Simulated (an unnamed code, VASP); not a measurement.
# One calculation of CaSi2S2, two programs

```
Ca Si S
1.0
     3.89286    0.00000    0.00000
     0.00000    3.89286    0.00000
     0.00000    0.00000   12.81603
Ca Si S
2 4 4
Direct
  0.00000 0.00000 0.00000
  0.50000 0.50000 0.50000
  0.00000 0.00000 0.63566
  0.50000 0.50000 0.13566
  0.00000 0.00000 0.36434
  0.50000 0.50000 0.86434
  0.50000 0.00000 0.22154
  0.00000 0.50000 0.77846
  0.00000 0.50000 0.27846
  0.50000 0.00000 0.72154
```

Alike in both runs: task relaxation of cell and atoms; functional PBE; k mesh 4 × 4 × 2; occupations gaussian, width 0.1 eV; no spin polarisation.

|  | VASP | unnamed code |
| --- | --- | --- |
| version | VASP 6.6.1 | unnamed code |
| potentials or method | VASP PAW PBE potentials, release 64 (Ca_sv, Si, S) | scalar-relativistic, plane waves, PAW |
| plane-wave cutoff (eV) | 600 | 420 |
| valence electrons in the cell | 60 | 60 |

```tsv
	VASP	unnamed code	unnamed code less VASP
gap on the k mesh at the Fermi level, each at its own relaxed structure (eV)	none	none	-
relaxed volume (Å³/atom)	24.60	23.36	-1.240
relaxed length of the cell vector where the two differ most in proportion (Å)	12.113	14.866	+2.7532
```

A gap of «none» marks a metal or a gap that the smearing closes. One of these differences is far larger than is usual between the two programs; its cause wasn't traced.

The k mesh is coarse, so the values compare programs but aren't converged. Noted on VASP's run: the volume moved by over 15 %.

Cost of the runs:

- unnamed code: 177 s of wall time on 1 thread of an Arm Neoverse N1, started by `dft run input.yaml --threads 1 --pin off --max-ram 2560MiB --backend cpu --events-out ev --progress --plain --runs-dir out`.

Each time is that of a single run on a shared host, so it is rough. The unnamed code's time covers its whole relaxation, of 12 steps. The unnamed code was a development build. These times show the scale of the cost.
